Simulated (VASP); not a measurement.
# LuGa2Os2 (I4/mmm) in VASP: single point with PBEsol

Aim: the single point of LuGa2Os2 with PBEsol.

All numbers are computed with VASP 6.6.1; they aren't measurements. Logs are shortened: lines on timing, memory, paths and dates and some standing lists are left out, and cuts for length are marked.

### 1 The cell of the first run

The structure is tetragonal, space group I4/mmm (No. 139). The conventional cell has a = 4.236 Å, b = 4.236 Å, c = 9.843 Å, α = 90.00°, β = 90.00°, γ = 90.00°. Os (site symmetry -4m2) has 4 Ga at 2.45 Å and 4 Os at 2.99 Å and 4 Lu at 3.25 Å within 3.3 Å. Lu (site symmetry 4/mmm) has 10 Ga at 3.24 to 3.69 Å and 8 Os at 3.25 Å and 4 Lu at 4.24 Å within 4.3 Å. Ga (site symmetry 4mm) has 4 Os at 2.45 Å and 1 Ga at 2.46 Å and 4 Lu at 3.24 Å within 3.3 Å.

### 2 Single point, PBEsol

File INCAR:

```
SYSTEM = LuGa2Os2
ALGO     = Normal         ! electronic algorithm
EDIFF    = 1E-6           ! SCF threshold, eV
ENCUT    = 600            ! plane-wave cutoff, eV
GGA      = PS             ! functional
GGA_COMPAT= .FALSE.      
ISIF     = 2              ! what is computed and relaxed
ISMEAR   = -1             ! smearing method
LASPH    = .TRUE.         ! aspherical terms in the spheres
LCHARG   = .FALSE.        ! write CHGCAR
LREAL    = .FALSE.        ! projectors in reciprocal space
LWAVE    = .FALSE.        ! write WAVECAR
NBANDS   = 42             ! bands
NELM     = 120            ! most SCF steps
PREC     = Accurate       ! precision mode
SIGMA    = 0.0497         ! smearing width, eV
```

File KPOINTS:

```
k-points
0
G
  5 5 5
  0 0 0
```

File POSCAR:

```
LuGa2Os2
1.0
    0.0000000000      4.2355470000      0.0000000000
    4.2355470000      0.0000000000      0.0000000000
    2.1177740000      2.1177740000     -4.9213030000
Os Lu Ga
2 1 2
Direct
    0.7500000000      0.2500000000      0.5000000000
    0.2500000000      0.7500000000      0.5000000000
    0.0000000000      0.0000000000      0.0000000000
    0.3750000000      0.3750000000      0.2500000000
    0.6250000000      0.6250000000      0.7500000000
```

Potentials or basis: VASP PAW PBE potentials, release 64 (Os, Lu, Ga_d).

Started as:

```bash
$ cat potpaw_PBE.64/Os/POTCAR potpaw_PBE.64/Lu/POTCAR potpaw_PBE.64/Ga_d/POTCAR > POTCAR
$ mpirun -np 1 vasp_std > vasp.out
```

OUTCAR:

```text
SYSTEM = LuGa2Os2
   EDIFF = 1E-6
   ENCUT = 600
   GGA = PS
   ISIF = 2
   ISMEAR = -1
   LASPH = .TRUE.
   LREAL = .FALSE.
   NELM = 120
   PREC = Accurate

 ion  position               nearest neighbor table
   1  0.750  0.250  0.500-   4 2.45   5 2.45   5 2.45   4 2.45   2 2.99   2 2.99   2 2.99   2 2.99
                             3 3.25   3 3.25   3 3.25   3 3.25
   2  0.250  0.750  0.500-   4 2.45   5 2.45   5 2.45   4 2.45   1 2.99   1 2.99   1 2.99   1 2.99
                             3 3.25   3 3.25   3 3.25   3 3.25
   3  0.000  0.000  0.000-   5 3.24   4 3.24   5 3.24   4 3.24   4 3.24   5 3.24   5 3.24   4 3.24
                             1 3.25   2 3.25   2 3.25   1 3.25   2 3.25   1 3.25   2 3.25   1 3.25
   4  0.375  0.375  0.250-   2 2.45   1 2.45   1 2.45   2 2.45   5 2.46   3 3.24   3 3.24   3 3.24
                             3 3.24
   5  0.625  0.625  0.750-   2 2.45   1 2.45   1 2.45   2 2.45   4 2.46   3 3.24   3 3.24   3 3.24
                             3 3.24

  LATTYP: Found a body centered tetragonal cell.
 ALAT       =     4.2355470000
 C/A-ratio  =     2.3238098881

  Lattice vectors:

 A1 = (  -2.1177740000,   2.1177730000,   4.9213030000)
 A2 = (   2.1177730000,  -2.1177740000,   4.9213030000)
 A3 = (   2.1177740000,   2.1177740000,  -4.9213030000)

Analysis of symmetry for initial positions (statically):
=====================================================================
 Subroutine PRICEL returns:
 Original cell was already a primitive cell.

 Routine SETGRP: Setting up the symmetry group for a
 body centered tetragonal supercell.

 Subroutine GETGRP returns: Found 16 space group operations
 (whereof 16 operations were pure point group operations)
 out of a pool of 16 trial point group operations.

The static configuration has the point symmetry D_4h.

Analysis of symmetry for dynamics (positions and initial velocities):
=====================================================================
 Subroutine PRICEL returns:
 Original cell was already a primitive cell.

 Routine SETGRP: Setting up the symmetry group for a
 body centered tetragonal supercell.

 Subroutine GETGRP returns: Found 16 space group operations
 (whereof 16 operations were pure point group operations)
 out of a pool of 16 trial point group operations.

The dynamic configuration has the point symmetry D_4h.

 Subroutine INISYM returns: Found 16 space group operations
 (whereof 16 operations are pure point group operations),
 and found     1 'primitive' translations

----------------------------------------------------------------------------------------

                                     Primitive cell

  volume of cell :      88.2875

  direct lattice vectors                    reciprocal lattice vectors
     0.000000000  4.235547000  0.000000000     0.000000000  0.236097014  0.101599133
     4.235547000  0.000000000  0.000000000     0.236097014  0.000000000  0.101599133
     2.117774000  2.117774000 -4.921303000     0.000000000  0.000000000 -0.203198218

  length of vectors
     4.235547000  4.235547000  5.761003094     0.257029539  0.257029539  0.203198218

  position of ions in fractional coordinates (direct lattice)
     0.750000000  0.250000000  0.500000000
     0.250000000  0.750000000  0.500000000
     0.000000000  0.000000000  0.000000000
     0.375000000  0.375000000  0.250000000
     0.625000000  0.625000000  0.750000000

  ion indices of the primitive-cell ions
   primitive index   ion index
                 1           1
                 2           2
                 3           3
                 4           4
                 5           5

----------------------------------------------------------------------------------------

 KPOINTS: k-points

Automatic generation of k-mesh.
 Grid dimensions read from file:
 generate k-points for:    5    5    5

 Generating k-lattice:

  Cartesian coordinates                     Fractional coordinates (reciprocal lattice)
     0.000000000  0.047219403  0.020319827     0.200000000  0.000000000  0.000000000
     0.047219403  0.000000000  0.020319827     0.000000000  0.200000000  0.000000000
     0.000000000  0.000000000 -0.040639644     0.000000000  0.000000000  0.200000000

  Length of vectors
     0.051405908  0.051405908  0.040639644

  Shift w.r.t. Gamma in fractional coordinates (k-lattice)
     0.000000000  0.000000000  0.000000000

 Subroutine IBZKPT returns following result:
 ===========================================

 Found     18 irreducible k-points:

 Following reciprocal coordinates:
            Coordinates               Weight
  0.000000  0.000000  0.000000      1.000000
  0.200000  0.000000  0.000000      8.000000
  0.400000  0.000000  0.000000      8.000000
  0.200000  0.200000  0.000000      8.000000
  0.400000  0.200000  0.000000     16.000000
 -0.400000  0.200000  0.000000     16.000000
[... 10 lines left out ...]
  0.000000  0.000000  0.400000      2.000000
 -0.200000  0.000000  0.400000      4.000000
   k-points           NKPTS =     18   k-points in BZ     NKDIM =     18   number of bands    NBANDS=     42
   number of dos      NEDOS =    301   number of ions     NIONS =      5
   total plane-waves  NPLWV =  62208
   dimension x,y,z NGX =    36 NGY =   36 NGZ =   48
   dimension x,y,z NGXF=    72 NGYF=   72 NGZF=   96
   ions per type =               2   1   2
   NGX,Y,Z   is equivalent  to a cutoff of  14.13, 14.13, 13.85 a.u.
   NGXF,Y,Z  is equivalent  to a cutoff of  28.26, 28.26, 27.70 a.u.
 SYSTEM =  LuGa2Os2
   PREC   = accura    normal or accurate (medium, high low for compatibility)
   ISTART =      0    job   : 0-new  1-cont  2-samecut
   ICHARG =      2    charge: 1-file 2-atom 10-const
   ISPIN  =      1    spin polarized calculation?
   LNONCOLLINEAR =      F non collinear calculations
   LSORBIT =      F    spin-orbit coupling
   LASPH  =      T    aspherical Exc in radial PAW
   ENCUT  =  600.0 eV  44.10 Ry    6.64 a.u.   8.46  8.46 11.51*2*pi/ulx,y,z
   NELM   =    120;   NELMIN=  2; NELMDL= -5     # of ELM steps
   EDIFF  = 0.1E-05   stopping-criterion for ELM
   LREAL  =      F    real-space projection
   EDIFFG = 0.1E-04   stopping-criterion for IOM
   NSW    =      0    number of steps for IOM
   IBRION =     -1    ionic relax: 0-MD 1-quasi-New 2-CG
   NFREE  =      0    steps in history (QN), initial steepest desc. (CG)
   ISIF   =      2    stress and relaxation
   ISYM   =      2    0-nonsym 1-usesym 2-fastsym
   POTIM  = 0.5000    time-step for ionic-motion
   TEBEG  =    0.0;   TEEND  =   0.0 temperature during run
   PSTRESS=    0.0 pullay stress
   NELECT =      67.0000    total number of electrons
   NUPDOWN=      -1.0000    fix difference up-down
   EMIN   =  10.00;   EMAX   =-10.00  energy-range for DOS
   EFERMI =   0.00;   METHOD = LEGACY
   ISMEAR =    -1;   SIGMA  =   0.05  broadening in eV -4-tet -1-fermi 0-gaus
   EFERMI_NEDOS =   21; number of points for ismear=-14 and -15
   IALGO  =     38    algorithm
   IMIX   =      4    mixing-type and parameters
     AMIX     =   0.40;   BMIX     =  1.00
     AMIX_MAG =   1.60;   BMIX_MAG =  1.00
  volume/ion in A,a.u.               =      17.66       119.16
  Fermi-wavevector in a.u.,A,eV,Ry     =   1.493253  2.821839 30.338332  2.229804
  Thomas-Fermi vector in A             =   2.605677
   LORBIT       =      0    0 simple, 1 ext, 2 COOP (PROOUT), +10 PAW based schemes
   GGA     = PS    functional components
   LHFCALC =     F    Hartree Fock is set to
   AEXX    =    0.0000 exact exchange contribution
   IVDW    =     0    specifies the selected vdW correction
   LEPSILON=     F    determine dielectric tensor
   LRPA    =     F    only Hartree local field effects (RPA)
 non-spin polarized calculation
  energy-cutoff  :      600.00
  volume of cell :       88.29
 maximum number of plane-waves:      2983
 NGX is ok and might be reduce to    36

 number of electron      67.0000008 magnetization

 Free energy of the ion-electron system (eV)
  ---------------------------------------------------
  ext. energy  EPLUGINS =         0.00000000
  ---------------------------------------------------
  free energy    TOTEN  =       -36.54111137 eV

  energy without entropy =      -36.50208326  energy(sigma->0) =      -36.52159731

 E-fermi :   5.4199     XC(G=0): -12.3260

 val. band max:        5.3974271306   @ k =   0.2000   0.2000   0.0000
 cond. band min:       5.4384906005   @ k =   0.0000   0.0000   0.0000
 fundamental gap:      0.0410634699
 Fermi energy:         5.4199072544

 k-point     1 :       0.0000    0.0000    0.0000
  band No.  band energies     occupation
      1     -50.7715      2.00000
      2     -21.4544      2.00000
      3     -21.4544      2.00000
      4     -21.2900      2.00000
      5      -8.8605      2.00000
      6      -8.7291      2.00000
[... 34 lines left out ...]
     41      10.1537      0.00000
     42      10.3722      0.00000

 k-point     2 :       0.2000    0.0000    0.0000
  band No.  band energies     occupation
      1     -50.7713      2.00000
      2     -21.4659      2.00000
      3     -21.4533      2.00000
      4     -21.2897      2.00000
      5      -8.8613      2.00000
      6      -8.7448      2.00000
[... 34 lines left out ...]
     41      11.0550      0.00000
     42      11.5457      0.00000

 k-point     3 :       0.4000    0.0000    0.0000
  band No.  band energies     occupation
      1     -50.7710      2.00000
      2     -21.4845      2.00000
      3     -21.4515      2.00000
      4     -21.2893      2.00000
      5      -8.8610      2.00000
      6      -8.7704      2.00000
[... 627 lines left out ...]
      4     -21.2955      2.00000
      5      -8.8649      2.00000
      6      -8.7332      2.00000
[... 34 lines left out ...]
     41      10.0959      0.00000
     42      11.6674      0.00000

 k-point    18 :      -0.2000    0.0000    0.4000
  band No.  band energies     occupation
      1     -50.7713      2.00000
      2     -21.4653      2.00000
      3     -21.4527      2.00000
      4     -21.2942      2.00000
      5      -8.8650      2.00000
      6      -8.7477      2.00000
[... 34 lines left out ...]
     41       9.7837      0.00000
     42      10.9879      0.00000

------------------------ aborting loop because EDIFF is reached ----------------------------------------

  FORCE on cell =-STRESS in cart. coord.  units (eV):
  Direction    XX          YY          ZZ          XY          YZ          ZX
  --------------------------------------------------------------------------------------
  -------------------------------------------------------------------------------------
  Total       -2.3195428     -2.3195428     -0.3353720     -0.0000000      0.0000000      0.0000000
  in kB      -42.0933854    -42.0933854     -6.0860877     -0.0000000      0.0000006      0.0000006
  external PRESSURE =     -30.0909528 kB  Pullay stress =       0.0000000 kB

 VOLUME and BASIS-vectors are now :
 -----------------------------------------------------------------------------
  energy-cutoff  :      600.00
  volume of cell :       88.29
      direct lattice vectors                 reciprocal lattice vectors
     0.000000000  4.235547000  0.000000000     0.000000000  0.236097014  0.101599133
     4.235547000  0.000000000  0.000000000     0.236097014  0.000000000  0.101599133
     2.117774000  2.117774000 -4.921303000     0.000000000  0.000000000 -0.203198218

 POSITION                                       TOTAL-FORCE (eV/Angst)
 -----------------------------------------------------------------------------------
      2.11777      4.23555     -2.46065         0.000000     -0.000000      0.000000
      4.23555      2.11777     -2.46065        -0.000000      0.000000      0.000000
      0.00000      0.00000      0.00000         0.000000      0.000000      0.000000
      2.11777      2.11777     -1.23033        -0.000000     -0.000000      0.448255
      4.23555      4.23555     -3.69098         0.000000      0.000000     -0.448255
 -----------------------------------------------------------------------------------
    total drift:                               -0.000000      0.000000      0.000000

  FREE ENERGIE OF THE ION-ELECTRON SYSTEM (eV)
  ---------------------------------------------------
  free  energy   TOTEN  =       -36.5411113683 eV

  energy  without entropy=      -36.5020832596  energy(sigma->0) =      -36.52159731
```

Wall time 2 min (1 thread of Intel Xeon 8481C, shared host); peak memory 0.3 GiB.

Results:

- Free energy: -36.5411 eV
- Pressure: -3.0 GPa
- Largest force: 0.448 eV/Å
- Band gap on the k mesh: zero (an odd number of electrons rules out a gap without spin polarisation)

Forces in eV/Å, atoms in the order of the input:
```
Os   0.000  0.000  0.000
Os   0.000  0.000  0.000
Lu   0.000  0.000  0.000
Ga   0.000  0.000  0.448
Ga   0.000  0.000 -0.448
```

Levels at points of the mesh, in eV from the Fermi level:
```tsv
k point	band 30	band 31	band 32	band 33	band 34	band 35	band 36	band 37
(0.00, 0.00, 0.00)	-0.68	-0.53	0.02	0.07	0.07	0.33	0.80	2.25
```

Caveat: the cell stands under tension; the PAW data sets were made with another functional, which shifts forces and pressure a little; spin-orbit coupling is left out, which moves the levels of the heavy elements.

The gap in the log of VASP goes by the Fermi energy; the results here count the filled bands.